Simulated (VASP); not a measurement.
# GaAs (I-4m2) in VASP: a series of runs

Runs on GaAs. Level: LDA. Tasks: electric field gradients.

Program: VASP 6.6.1. These are calculated values, not measurements. Logs are shortened: lines on timing, memory, paths and dates and some standing lists are left out, and cuts for length are marked.

## (1) The cell of the first run

It takes space group I-4m2 (No. 119, tetragonal). Conventional cell: a = 3.998 Å, b = 3.998 Å, c = 5.823 Å, α = 90.00°, β = 90.00°, γ = 90.00°. Within 3.3 Å of Ga (site symmetry -4m2) lie 4 As at 2.47 Å. Within 3.3 Å of As (site symmetry -4m2) lie 4 Ga at 2.47 Å.

## (2) Electric field gradients, LDA (zz strain of +3 %)

Contents of INCAR:

```
PREC = Accurate ; ENCUT = 520
EDIFF = 1E-8 ; ISMEAR = -1
SIGMA = 0.05 ; LREAL = False
LASPH = True ; NELM = 80
ALGO = Normal ; ISIF = 2
LWAVE = False ; LCHARG = False
GGA = CA ; LEFG = True
NBANDS = 16
```

Contents of KPOINTS:

```
Automatic mesh
0
Gamma
  11 11 11
```

Contents of POSCAR:

```
GaAs
1.0
    0.0000000000      2.8268500000      2.9116555000
    2.8268500000      0.0000000000      2.9116555000
    2.8268500000      2.8268500000      0.0000000000
Ga As
1 1
Direct
    0.0000000000      0.0000000000      0.0000000000
    0.7500000000      0.7500000000      0.7500000000
```

Potentials or basis: VASP PAW LDA potentials, release 64 (Ga_d, As).

On the command line:

```console
cat potpaw_LDA.64/Ga_d/POTCAR potpaw_LDA.64/As/POTCAR > POTCAR
mpirun -np 1 vasp_std > vasp.out
```

OUTCAR:

```text
PREC = Accurate
   ENCUT = 520
   EDIFF = 1E-8
   ISMEAR = -1
   LREAL = False
   LASPH = True
   NELM = 80
   ISIF = 2
   GGA = CA

 ion  position               nearest neighbor table
   1  0.000  0.000  0.000-   2 2.47   2 2.47   2 2.47   2 2.47
   2  0.750  0.750  0.750-   1 2.47   1 2.47   1 2.47   1 2.47

  LATTYP: Found a body centered tetragonal cell.
 ALAT       =     3.9977696088
 C/A-ratio  =     1.4566399692

  Lattice vectors:

 A1 = (  -2.8268500000,   0.0000000000,   2.9116555000)
 A2 = (   2.8268500000,   0.0000000000,   2.9116555000)
 A3 = (   0.0000000000,   2.8268500000,  -2.9116555000)

Analysis of symmetry for initial positions (statically):
=====================================================================
 Subroutine PRICEL returns:
 Original cell was already a primitive cell.

 Routine SETGRP: Setting up the symmetry group for a
 body centered tetragonal supercell.

 Subroutine GETGRP returns: Found  8 space group operations
 (whereof  8 operations were pure point group operations)
 out of a pool of 16 trial point group operations.

The static configuration has the point symmetry D_2d.

Analysis of symmetry for dynamics (positions and initial velocities):
=====================================================================
 Subroutine PRICEL returns:
 Original cell was already a primitive cell.

 Routine SETGRP: Setting up the symmetry group for a
 body centered tetragonal supercell.

 Subroutine GETGRP returns: Found  8 space group operations
 (whereof  8 operations were pure point group operations)
 out of a pool of 16 trial point group operations.

The dynamic configuration has the point symmetry D_2d.

 Subroutine INISYM returns: Found  8 space group operations
 (whereof  8 operations are pure point group operations),
 and found     1 'primitive' translations

----------------------------------------------------------------------------------------

                                     Primitive cell

  volume of cell :      46.5345

  direct lattice vectors                    reciprocal lattice vectors
     0.000000000  2.826850000  2.911655500    -0.176875321  0.176875321  0.171723612
[... 125 lines left out ...]

 Free energy of the ion-electron system (eV)
  ---------------------------------------------------
  ext. energy  EPLUGINS =         0.00000000
  ---------------------------------------------------
  free energy    TOTEN  =        -9.60996748 eV

  energy without entropy =       -9.60973921  energy(sigma->0) =       -9.60985334

 E-fermi :   3.6562     XC(G=0):  -9.7837

 val. band max:        3.6295628579   @ k =   0.0000   0.0000   0.0000
 cond. band min:       4.3088802967   @ k =   0.4545  -0.0000   0.0000
 fundamental gap:      0.6793174389
 Fermi energy:         3.6561689636

 k-point     1 :       0.0000    0.0000    0.0000
  band No.  band energies     occupation
      1     -11.3574      2.00000
      2     -11.3505      2.00000
      3     -11.3505      2.00000
      4     -11.2839      2.00000
      5     -11.2798      2.00000
      6      -9.0324      2.00000
[... 433 lines left out ...]
      3     -11.3375      2.00000
      4     -11.2873      2.00000
      5     -11.2772      2.00000
      6      -8.1066      2.00000
[... 8 lines left out ...]
     15      13.5077      0.00000
     16      14.1593      0.00000

 [... further k-points ...]

------------------------ aborting loop because EDIFF is reached ----------------------------------------

  FORCE on cell =-STRESS in cart. coord.  units (eV):
  Direction    XX          YY          ZZ          XY          YZ          ZX
  --------------------------------------------------------------------------------------
  -------------------------------------------------------------------------------------
  Total       -0.8067023     -0.8067023     -1.3647030      0.0000000     -0.0000000      0.0000000
  in kB      -27.7746351    -27.7746351    -46.9865144      0.0000000     -0.0000000      0.0000000
  external PRESSURE =     -34.1785949 kB  Pullay stress =       0.0000000 kB

 VOLUME and BASIS-vectors are now :
 -----------------------------------------------------------------------------
  energy-cutoff  :      520.00
  volume of cell :       46.53
      direct lattice vectors                 reciprocal lattice vectors
     0.000000000  2.826850000  2.911655500    -0.176875321  0.176875321  0.171723612
     2.826850000  0.000000000  2.911655500     0.176875321 -0.176875321  0.171723612
     2.826850000  2.826850000  0.000000000     0.176875321  0.176875321 -0.171723612

 POSITION                                       TOTAL-FORCE (eV/Angst)
 -----------------------------------------------------------------------------------
      0.00000      0.00000      0.00000         0.000000      0.000000      0.000000
      4.24027      4.24027      4.36748        -0.000000     -0.000000     -0.000000
 -----------------------------------------------------------------------------------
    total drift:                               -0.000001     -0.000001      0.000002

  FREE ENERGIE OF THE ION-ELECTRON SYSTEM (eV)
  ---------------------------------------------------
  free  energy   TOTEN  =        -9.6099674799 eV

  energy  without entropy=       -9.6097392067  energy(sigma->0) =       -9.60985334

 Electric field gradients (V/A^2)
---------------------------------------------------------------------
 ion       V_xx      V_yy      V_zz      V_xy      V_xz      V_yz
---------------------------------------------------------------------
   1       2.359     2.359    -4.718    -0.003    -0.001    -0.001
   2      -3.474    -3.474     6.948     0.000     0.000     0.000
---------------------------------------------------------------------

 Electric field gradients after diagonalization (V/A^2)
 (convention: |V_zz| > |V_xx| > |V_yy|)
----------------------------------------------------------------------
 ion       V_xx      V_yy      V_zz     asymmetry (V_yy - V_xx)/ V_zz
----------------------------------------------------------------------
   1       2.362     2.356    -4.718       0.001
   2      -3.474    -3.473     6.948       0.000
----------------------------------------------------------------------

           NMR quadrupolar parameters

 Cq : quadrupolar parameter    Cq=e*Q*V_zz/h
 eta: asymmetry parameters     (V_yy - V_xx)/ V_zz
 Q  : nuclear electric quadrupole moment in mb (millibarn)
----------------------------------------------------------------------
 ion       Cq(MHz)       eta       Q (mb)
----------------------------------------------------------------------
   1      -0.011       0.001       1.000
   2       0.017       0.000       1.000
----------------------------------------------------------------------
```

OSZICAR:

```text
N       E                     dE             d eps       ncg     rms          rms(c)
DAV:   1     0.831066931832E+02    0.83107E+02   -0.89396E+03  4096   0.152E+03
DAV:   2    -0.287960827063E+01   -0.85986E+02   -0.81866E+02  4624   0.311E+02
DAV:   3    -0.971381406707E+01   -0.68342E+01   -0.68111E+01  5024   0.674E+01
DAV:   4    -0.982376313636E+01   -0.10995E+00   -0.10994E+00  5008   0.961E+00
DAV:   5    -0.982531687544E+01   -0.15537E-02   -0.15537E-02  5128   0.102E+00    0.288E+00
DAV:   6    -0.965041442288E+01    0.17490E+00   -0.21395E-01  6296   0.781E+00    0.168E+00
DAV:   7    -0.961329441146E+01    0.37120E-01   -0.56651E-02  5840   0.171E+00    0.518E-01
DAV:   8    -0.960997174510E+01    0.33227E-02   -0.82477E-03  4944   0.983E-01    0.924E-02
DAV:   9    -0.960995569782E+01    0.16047E-04   -0.64849E-04  5072   0.327E-01    0.421E-02
DAV:  10    -0.960996261335E+01   -0.69155E-05   -0.36829E-05  6000   0.564E-02    0.219E-02
DAV:  11    -0.960996760008E+01   -0.49867E-05   -0.67937E-06  4776   0.403E-02    0.215E-03
DAV:  12    -0.960996747765E+01    0.12243E-06   -0.49121E-07  5664   0.990E-03    0.180E-03
DAV:  13    -0.960996747985E+01   -0.22064E-08   -0.79666E-08  5384   0.202E-03
   1 F= -.96099675E+01 E0= -.96098533E+01  d E =-.228273E-03
```

stdout:

```text
POSCAR found type information on POSCAR GaAs
 POSCAR found :  2 types and       2 ions
 scaLAPACK will be used
 LDA part: xc-table for (Slater(with rela. corr.)+CA(PZ))
 , standard interpolation
 POSCAR, INCAR and KPOINTS ok, starting setup
 FFT: planning ... GRIDC
 FFT: planning ... GRID_SOFT
 FFT: planning ... GRID
 WAVECAR not read
 entering main loop
ion   1

ion   2
```

Run time: 1.7 min. Hardware: 1 thread of AMD EPYC 7R43 (Zen 3), shared host; peak memory 0.19 GiB.

What came out:

```yaml
Free_energy: -9.6100 eV
Pressure: -3.4 GPa
Band_gap_on_the_k_mesh: 0.05 eV
Largest_electric_field_gradient_by_atom: Ga -4.7; As +6.9 V/Å²
```

Levels at points of the mesh, in eV from the valence-band top:
```csv
k point,band 7,band 8,band 9,band 10,band 11,band 12
"(0.00, 0.00, 0.00)",-0.17,0.00,0.00,0.05,3.59,3.59
```

Electric field gradients, principal values (V/Å²):
```
atom   least  middle  greatest (by size)
1 Ga   2.356   2.362              -4.718
2 As  -3.473  -3.474               6.948
```

Caveat: the cell differs from its parent crystal (zz strain of +3 %); the cell stands under tension; the smearing spreads over this small gap; semilocal functionals underestimate gaps, and a narrow one can read as zero; without QUAD_EFG the Cq values of the log hold for a quadrupole moment of 1 mb, not for the nuclei.

## (3) Electric field gradients, LDA (equal xx and yy strain of +2 %)

Contents of INCAR:

```
PREC     = Accurate       # precision mode
ENCUT    = 520            # plane-wave cutoff, eV
EDIFF    = 1E-8           # SCF threshold, eV
ISMEAR   = -1             # smearing method
SIGMA    = 0.05           # smearing width, eV
LREAL    = False          # projectors in reciprocal space
LASPH    = True           # aspherical terms in the spheres
NELM     = 100            # most SCF steps
ALGO     = Normal         # electronic algorithm
ISIF     = 2              # what is computed and relaxed
LWAVE    = False          # write WAVECAR
LCHARG   = False          # write CHGCAR
GGA      = CA             # functional
LEFG     = True         
NBANDS   = 16             # bands
```

KPOINTS is that of step 2.

Contents of POSCAR:

```
GaAs
1.0
    0.0000000000      2.8833870000      2.8268500000
    2.8833870000      0.0000000000      2.8268500000
    2.8833870000      2.8833870000      0.0000000000
Ga As
1 1
Direct
    0.0000000000      0.0000000000      0.0000000000
    0.7500000000      0.7500000000      0.7500000000
```

Potentials or basis: VASP PAW LDA potentials, release 64 (Ga_d, As).

On the command line:

```console
cat potpaw_LDA.64/Ga_d/POTCAR potpaw_LDA.64/As/POTCAR > POTCAR
mpirun -np 1 vasp_std > vasp.out
```

OUTCAR:

```text
PREC = Accurate
   ENCUT = 520
   EDIFF = 1E-8
   ISMEAR = -1
   LREAL = False
   LASPH = True
   NELM = 100
   ISIF = 2
   GGA = CA

 ion  position               nearest neighbor table
   1  0.000  0.000  0.000-   2 2.48   2 2.48   2 2.48   2 2.48
   2  0.750  0.750  0.750-   1 2.48   1 2.48   1 2.48   1 2.48

  LATTYP: Found a body centered tetragonal cell.
 ALAT       =     4.0777250010
 C/A-ratio  =     1.3864838847

  Lattice vectors:

 A1 = (   0.0000000000,  -2.8833870000,  -2.8268500000)
 A2 = (   0.0000000000,   2.8833870000,  -2.8268500000)
 A3 = (   2.8833870000,   0.0000000000,   2.8268500000)

Analysis of symmetry for initial positions (statically):
=====================================================================
 Subroutine PRICEL returns:
 Original cell was already a primitive cell.

 Routine SETGRP: Setting up the symmetry group for a
[... 645 lines left out ...]
  energy-cutoff  :      520.00
  volume of cell :       47.00
      direct lattice vectors                 reciprocal lattice vectors
     0.000000000  2.883387000  2.826850000    -0.173407177  0.173407177  0.176875321
     2.883387000  0.000000000  2.826850000     0.173407177 -0.173407177  0.176875321
     2.883387000  2.883387000  0.000000000     0.173407177  0.173407177 -0.176875321

 POSITION                                       TOTAL-FORCE (eV/Angst)
 -----------------------------------------------------------------------------------
      0.00000      0.00000      0.00000        -0.000000     -0.000000     -0.000000
      4.32508      4.32508      4.24027         0.000000      0.000000      0.000000
 -----------------------------------------------------------------------------------
    total drift:                                0.000000      0.000000     -0.000001

  FREE ENERGIE OF THE ION-ELECTRON SYSTEM (eV)
  ---------------------------------------------------
  free  energy   TOTEN  =        -9.6022731056 eV

  energy  without entropy=       -9.6020195723  energy(sigma->0) =       -9.60214634

 Electric field gradients (V/A^2)
---------------------------------------------------------------------
 ion       V_xx      V_yy      V_zz      V_xy      V_xz      V_yz
---------------------------------------------------------------------
   1      -1.665    -1.665     3.330    -0.000    -0.002    -0.002
   2       2.011     2.011    -4.021     0.000     0.000     0.000
---------------------------------------------------------------------

 Electric field gradients after diagonalization (V/A^2)
 (convention: |V_zz| > |V_xx| > |V_yy|)
----------------------------------------------------------------------
 ion       V_xx      V_yy      V_zz     asymmetry (V_yy - V_xx)/ V_zz
----------------------------------------------------------------------
   1      -1.666    -1.665     3.330       0.000
   2       2.011     2.010    -4.021       0.000
----------------------------------------------------------------------

           NMR quadrupolar parameters

 Cq : quadrupolar parameter    Cq=e*Q*V_zz/h
 eta: asymmetry parameters     (V_yy - V_xx)/ V_zz
 Q  : nuclear electric quadrupole moment in mb (millibarn)
----------------------------------------------------------------------
 ion       Cq(MHz)       eta       Q (mb)
----------------------------------------------------------------------
   1       0.008       0.000       1.000
   2      -0.010       0.000       1.000
----------------------------------------------------------------------
```

stdout:

```text
POSCAR found type information on POSCAR GaAs
 POSCAR found :  2 types and       2 ions
 scaLAPACK will be used
 LDA part: xc-table for (Slater(with rela. corr.)+CA(PZ))
 , standard interpolation
 POSCAR, INCAR and KPOINTS ok, starting setup
 FFT: planning ... GRIDC
 FFT: planning ... GRID_SOFT
 FFT: planning ... GRID
 WAVECAR not read
 entering main loop
ion   1

ion   2
```

It took 1.7 min on 1 thread of AMD EPYC 7R43 (Zen 3), shared host; peak memory 0.19 GiB.

Results:

| Property | Result |
| --- | --- |
| Free energy | -9.6023 eV |
| Pressure | -4.0 GPa |
| Band gap on the k mesh | 0.03 eV |
| Largest electric field gradient by atom | Ga +3.3; As -4.0 V/Å² |

Electric field gradients, principal values (V/Å²):
| atom | least | middle | greatest (by size) |
| --- | --- | --- | --- |
| 1 Ga | -1.665 | -1.666 | 3.330 |
| 2 As | 2.010 | 2.011 | -4.021 |

Caveat: the cell differs from its parent crystal (equal xx and yy strain of +2 %); the cell stands under tension; the smearing spreads over this small gap; semilocal functionals underestimate gaps, and a narrow one can read as zero; without QUAD_EFG the Cq values of the log hold for a quadrupole moment of 1 mb, not for the nuclei.

The gap in the log of VASP goes by the Fermi energy; the results here count the filled bands.